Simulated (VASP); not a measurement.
# Sb (P6_3/mmc) in VASP: a series of runs

Sb is run at these levels: PBEsol; tasks: single point, relaxation of cell and atoms.

Everything below comes from runs of VASP 6.6.1. Logs are shortened: lines on timing, memory, paths and dates and some standing lists are left out, and cuts for length are marked.

**1. The cell of the first run**

It takes space group P6_3/mmc (No. 194, hexagonal). The conventional cell has a = 3.795 Å, b = 3.795 Å, c = 10.337 Å, α = 90.00°, β = 90.00°, γ = 120.00°. Within 2.9 Å of Sb (site symmetry -6m2) lie 3 Sb at 2.19 Å. Within 2.9 Å of Sb (site symmetry -6m2) lie 3 Sb at 2.19 Å.

This isn't the form of Sb at room conditions, which is rhombohedral.

**2. Single point, PBEsol**

Contents of INCAR:

```
PREC = Accurate
ENCUT = 500
EDIFF = 1E-6
ISMEAR = 0
SIGMA = 0.1
LREAL = F
LASPH = T
NELM = 120
ALGO = Normal
ISIF = 2
LWAVE = F
LCHARG = F
GGA = PS
NBANDS = 18
GGA_COMPAT = F
```

Contents of KPOINTS:

```
regular mesh
0
Gamma
  6 6 2
```

Contents of POSCAR:

```
Sb
1.0
    3.7952721063      0.0000000000      0.0000000000
   -1.8976360531      3.2868020583      0.0000000000
    0.0000000000      0.0000000000     10.3367167122
Sb
4
Direct
    0.0000000000      0.0000000000      0.2500000000
    0.0000000000      0.0000000000      0.7500000000
    0.3333333333      0.6666666667      0.7500000000
    0.6666666667      0.3333333333      0.2500000000
```

Potentials or basis: VASP PAW PBE potentials, release 64 (Sb).

Started as:

```console
$ cat potpaw_PBE.64/Sb/POTCAR > POTCAR
$ mpirun -np 1 vasp_std > vasp.out
```

OUTCAR:

```text
PREC = Accurate
   ENCUT = 500
   EDIFF = 1E-6
   ISMEAR = 0
   LREAL = F
   LASPH = T
   NELM = 120
   ISIF = 2
   GGA = PS

 ion  position               nearest neighbor table
   1  0.000  0.000  0.250-   4 2.19   4 2.19   4 2.19
   2  0.000  0.000  0.750-   3 2.19   3 2.19   3 2.19
   3  0.333  0.667  0.750-   2 2.19   2 2.19   2 2.19
   4  0.667  0.333  0.250-   1 2.19   1 2.19   1 2.19

  LATTYP: Found a hexagonal cell.
 ALAT       =     3.7952721063
 C/A-ratio  =     2.7235772358

  Lattice vectors:

 A1 = (   3.7952721063,   0.0000000000,   0.0000000000)
 A2 = (  -1.8976360531,   3.2868020583,   0.0000000000)
 A3 = (   0.0000000000,   0.0000000000,  10.3367167122)

Analysis of symmetry for initial positions (statically):
=====================================================================
 Subroutine PRICEL returns:
 Original cell was already a primitive cell.

 Routine SETGRP: Setting up the symmetry group for a
 hexagonal supercell.

 Subroutine GETGRP returns: Found 24 space group operations
 (whereof 12 operations were pure point group operations)
 out of a pool of 24 trial point group operations.

The static configuration has the point symmetry D_3d.
 The point group associated with its full space group is D_6h.

Analysis of symmetry for dynamics (positions and initial velocities):
=====================================================================
 Subroutine PRICEL returns:
 Original cell was already a primitive cell.

 Routine SETGRP: Setting up the symmetry group for a
 hexagonal supercell.

 Subroutine GETGRP returns: Found 24 space group operations
 (whereof 12 operations were pure point group operations)
 out of a pool of 24 trial point group operations.

The dynamic configuration has the point symmetry D_3d.
 The point group associated with its full space group is D_6h.

 Subroutine INISYM returns: Found 24 space group operations
 (whereof 12 operations are pure point group operations),
 and found     1 'primitive' translations

----------------------------------------------------------------------------------------

                                     Primitive cell

  volume of cell :     128.9434

  direct lattice vectors                    reciprocal lattice vectors
     3.795272106  0.000000000  0.000000000     0.263485719  0.152123551  0.000000000
    -1.897636053  3.286802058  0.000000000     0.000000000  0.304247102  0.000000000
     0.000000000  0.000000000 10.336716712     0.000000000  0.000000000  0.096742518

  length of vectors
     3.795272106  3.795272106 10.336716712     0.304247102  0.304247102  0.096742518

  position of ions in fractional coordinates (direct lattice)
     0.000000000  0.000000000  0.250000000
     0.000000000  0.000000000  0.750000000
     0.333333333  0.666666667  0.750000000
     0.666666667  0.333333333  0.250000000

  ion indices of the primitive-cell ions
   primitive index   ion index
                 1           1
                 2           2
                 3           3
                 4           4

----------------------------------------------------------------------------------------

 KPOINTS: regular mesh

Automatic generation of k-mesh.
 Grid dimensions read from file:
 generate k-points for:    6    6    2

 Generating k-lattice:

  Cartesian coordinates                     Fractional coordinates (reciprocal lattice)
     0.043914287  0.025353925  0.000000000     0.166666667 -0.000000000  0.000000000
     0.000000000  0.050707850  0.000000000     0.000000000  0.166666667  0.000000000
     0.000000000  0.000000000  0.048371259     0.000000000  0.000000000  0.500000000

  Length of vectors
     0.050707850  0.050707850  0.048371259

  Shift w.r.t. Gamma in fractional coordinates (k-lattice)
     0.000000000  0.000000000  0.000000000

 Subroutine IBZKPT returns following result:
 ===========================================

 Found     14 irreducible k-points:

 Following reciprocal coordinates:
            Coordinates               Weight
  0.000000  0.000000  0.000000      1.000000
  0.166667  0.000000  0.000000      6.000000
  0.333333  0.000000  0.000000      6.000000
  0.500000  0.000000  0.000000      3.000000
  0.166667  0.166667  0.000000      6.000000
  0.333333  0.166667  0.000000     12.000000
  0.333333  0.333333  0.000000      2.000000
  0.000000  0.000000  0.500000      1.000000
  0.166667  0.000000  0.500000      6.000000
  0.333333  0.000000  0.500000      6.000000
  0.500000  0.000000  0.500000      3.000000
  0.166667  0.166667  0.500000      6.000000
  0.333333  0.166667  0.500000     12.000000
  0.333333  0.333333  0.500000      2.000000
   k-points           NKPTS =     14   k-points in BZ     NKDIM =     14   number of bands    NBANDS=     18
   number of dos      NEDOS =    301   number of ions     NIONS =      4
   total plane-waves  NPLWV =  62720
   dimension x,y,z NGX =    28 NGY =   28 NGZ =   80
   dimension x,y,z NGXF=    56 NGYF=   56 NGZF=  160
   ions per type =               4
   NGX,Y,Z   is equivalent  to a cutoff of  12.26, 12.26, 12.87 a.u.
   NGXF,Y,Z  is equivalent  to a cutoff of  24.53, 24.53, 25.73 a.u.
 SYSTEM =  unknown system
   PREC   = accura    normal or accurate (medium, high low for compatibility)
   ISTART =      0    job   : 0-new  1-cont  2-samecut
   ICHARG =      2    charge: 1-file 2-atom 10-const
   ISPIN  =      1    spin polarized calculation?
   LNONCOLLINEAR =      F non collinear calculations
   LSORBIT =      F    spin-orbit coupling
   LASPH  =      T    aspherical Exc in radial PAW
   ENCUT  =  500.0 eV  36.75 Ry    6.06 a.u.   6.92  6.92 18.85*2*pi/ulx,y,z
   NELM   =    120;   NELMIN=  2; NELMDL= -5     # of ELM steps
   EDIFF  = 0.1E-05   stopping-criterion for ELM
   LREAL  =      F    real-space projection
   EDIFFG = 0.1E-04   stopping-criterion for IOM
   NSW    =      0    number of steps for IOM
   IBRION =     -1    ionic relax: 0-MD 1-quasi-New 2-CG
   NFREE  =      0    steps in history (QN), initial steepest desc. (CG)
   ISIF   =      2    stress and relaxation
   ISYM   =      2    0-nonsym 1-usesym 2-fastsym
   POTIM  = 0.5000    time-step for ionic-motion
   TEBEG  =    0.0;   TEEND  =   0.0 temperature during run
   PSTRESS=    0.0 pullay stress
   NELECT =      20.0000    total number of electrons
   NUPDOWN=      -1.0000    fix difference up-down
   EMIN   =  10.00;   EMAX   =-10.00  energy-range for DOS
   EFERMI =   0.00;   METHOD = LEGACY
   ISMEAR =     0;   SIGMA  =   0.10  broadening in eV -4-tet -1-fermi 0-gaus
   EFERMI_NEDOS =   21; number of points for ismear=-14 and -15
   IALGO  =     38    algorithm
   IMIX   =      4    mixing-type and parameters
     AMIX     =   0.40;   BMIX     =  1.00
     AMIX_MAG =   1.60;   BMIX_MAG =  1.00
  volume/ion in A,a.u.               =      32.24       217.54
  Fermi-wavevector in a.u.,A,eV,Ry     =   0.879600  1.662203 10.526771  0.773696
  Thomas-Fermi vector in A             =   1.999846
   LORBIT       =      0    0 simple, 1 ext, 2 COOP (PROOUT), +10 PAW based schemes
   GGA     = PS    functional components
   LHFCALC =     F    Hartree Fock is set to
   AEXX    =    0.0000 exact exchange contribution
   IVDW    =     0    specifies the selected vdW correction
   LEPSILON=     F    determine dielectric tensor
   LRPA    =     F    only Hartree local field effects (RPA)
 non-spin polarized calculation
 Gauss-broadening in eV      SIGMA  =   0.10
  energy-cutoff  :      500.00
  volume of cell :      128.94
 maximum number of plane-waves:      3306
 NGX is ok and might be reduce to    28

 number of electron      19.9999999 magnetization

 Free energy of the ion-electron system (eV)
  ---------------------------------------------------
  ext. energy  EPLUGINS =         0.00000000
  ---------------------------------------------------
  free energy    TOTEN  =         2.96243767 eV

  energy without entropy =        2.97201631  energy(sigma->0) =        2.96722699

 E-fermi :   7.3498     XC(G=0):  -8.4628

 val. band max:        7.3494777137   @ k =   0.3333   0.0000   0.5000
 cond. band min:       7.5941756344   @ k =   0.3333   0.0000   0.0000
 fundamental gap:      0.2446979207
 Fermi energy:         7.3498264850

 k-point     1 :       0.0000    0.0000    0.0000
  band No.  band energies     occupation
      1      -9.9680      2.00000
      2      -9.9413      2.00000
      3       0.2073      2.00000
      4       0.7278      2.00000
      5       3.0373      2.00000
      6       3.0373      2.00000
[... 10 lines left out ...]
     17      11.4485      0.00000
     18      11.5009      0.00000

 k-point     2 :       0.1667    0.0000    0.0000
  band No.  band energies     occupation
      1      -9.5742      2.00000
      2      -9.5477      2.00000
      3       0.3718      2.00000
      4       0.3923      2.00000
      5       0.6247      2.00000
      6       1.1458      2.00000
[... 10 lines left out ...]
     17      10.4116      0.00000
     18      11.5865      0.00000

 k-point     3 :       0.3333    0.0000    0.0000
  band No.  band energies     occupation
      1      -8.4173      2.00000
      2      -8.3920      2.00000
      3      -3.0730      2.00000
      4      -3.0498      2.00000
      5       0.8687      2.00000
      6       0.8875      2.00000
[... 10 lines left out ...]
     17      12.9188      0.00000
     18      12.9473      0.00000

 k-point     4 :       0.5000    0.0000    0.0000
  band No.  band energies     occupation
      1      -7.1186      2.00000
      2      -7.1051      2.00000
      3      -5.1752      2.00000
      4      -5.1647      2.00000
      5       0.3899      2.00000
      6       0.4085      2.00000
[... 165 lines left out ...]
      4      -1.9147      2.00000
      5       0.4141      2.00000
      6       0.4141      2.00000
[... 10 lines left out ...]
     17      11.8972      0.00000
     18      11.8972      0.00000

 k-point    13 :       0.3333    0.1667    0.5000
  band No.  band energies     occupation
      1      -7.3295      2.00000
      2      -7.3295      2.00000
      3      -4.4869      2.00000
      4      -4.4869      2.00000
      5      -0.8160      2.00000
      6      -0.8160      2.00000
[... 10 lines left out ...]
     17      12.1210      0.00000
     18      12.1210      0.00000

 k-point    14 :       0.3333    0.3333    0.5000
  band No.  band energies     occupation
      1      -5.8416      2.00000
      2      -5.8416      2.00000
      3      -5.8398      2.00000
      4      -5.8398      2.00000
      5      -2.0016      2.00000
      6      -2.0016      2.00000
[... 10 lines left out ...]
     17      12.2486      0.00000
     18      12.2486      0.00000

------------------------ aborting loop because EDIFF is reached ----------------------------------------

  FORCE on cell =-STRESS in cart. coord.  units (eV):
  Direction    XX          YY          ZZ          XY          YZ          ZX
  --------------------------------------------------------------------------------------
  -------------------------------------------------------------------------------------
  Total       89.8090778     89.8090778     -0.7562224      0.0000000      0.0000000      0.0000000
  in kB     1115.9165955   1115.9165955     -9.3963901      0.0000000      0.0000000      0.0000000
  external PRESSURE =     740.8122670 kB  Pullay stress =       0.0000000 kB

 VOLUME and BASIS-vectors are now :
 -----------------------------------------------------------------------------
  energy-cutoff  :      500.00
  volume of cell :      128.94
      direct lattice vectors                 reciprocal lattice vectors
     3.795272106  0.000000000  0.000000000     0.263485719  0.152123551  0.000000000
    -1.897636053  3.286802058  0.000000000     0.000000000  0.304247102  0.000000000
     0.000000000  0.000000000 10.336716712     0.000000000  0.000000000  0.096742518

 POSITION                                       TOTAL-FORCE (eV/Angst)
 -----------------------------------------------------------------------------------
      0.00000      0.00000      2.58418        -0.000000     -0.000000      0.000000
      0.00000      0.00000      7.75254         0.000000      0.000000     -0.000000
     -0.00000      2.19120      7.75254         0.000000      0.000000      0.000000
      1.89764      1.09560      2.58418        -0.000000      0.000000     -0.000000
 -----------------------------------------------------------------------------------
    total drift:                                0.000000     -0.000000     -0.000000

  FREE ENERGIE OF THE ION-ELECTRON SYSTEM (eV)
  ---------------------------------------------------
  free  energy   TOTEN  =         2.9624376650 eV

  energy  without entropy=        2.9720163056  energy(sigma->0) =        2.96722699
```

Run time: 49 s. Hardware: 1 thread of AMD EPYC 7R13, shared host; peak memory 0.23 GiB.

Results:

```
Free energy            : 2.9624 eV
Pressure               : 74.1 GPa
Band gap on the k mesh : zero (bands 10 and 11 overlap by 2.52 eV)
```

Caveat: the stress differs along the axes, from -1 to 112 GPa; the PAW data sets were made with another functional, which shifts forces and pressure a little; spin-orbit coupling is left out, which moves the levels of the heavy elements.

(Part 1 of 2 ends here.)

The gap in the log of VASP goes by the Fermi energy; the results here count the filled bands.